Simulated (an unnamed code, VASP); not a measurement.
## One calculation of Be, two programs

```
CELL_PARAMETERS angstrom
0.00000 1.59369 1.59369
1.59369 0.00000 1.59369
1.59369 1.59369 0.00000
ATOMIC_POSITIONS crystal
Be 0.00000 0.00000 0.00000
```

Alike in both runs: functional RPBE; k mesh 17 × 17 × 17; occupations fermi-dirac, width 0.1 eV; no spin polarisation.

The unnamed code relaxed the structure, and its values are those at the end. VASP's run is a single point on that final structure, the one shown.

|  | VASP | unnamed code |
| --- | --- | --- |
| version | VASP 6.6.1 | unnamed code |
| potentials or method | VASP PAW PBE potentials, release 64 (Be) | plane waves (420 eV) with PAW, scalar-relativistic |
| plane-wave cutoff (eV) | 600 | 420 |
| valence electrons in the cell | 2 | 2 |

|  | VASP | unnamed code | unnamed code less VASP |
| --- | --- | --- | --- |
| pressure (GPa) | 0.0 | 0.0 | -0.03 |

VASP's potentials were made for PBE, not for RPBE. With one functional, cell and mesh, what is left measures potentials, basis and numerics.

Time and hardware:

- unnamed code: 1.7 s of wall time on 2 threads of an Arm Neoverse V1.

Each time is that of a single run on a host shared with other jobs, which can slow it. The unnamed code's time covers its whole relaxation, of 4 steps. The unnamed code was a development build.
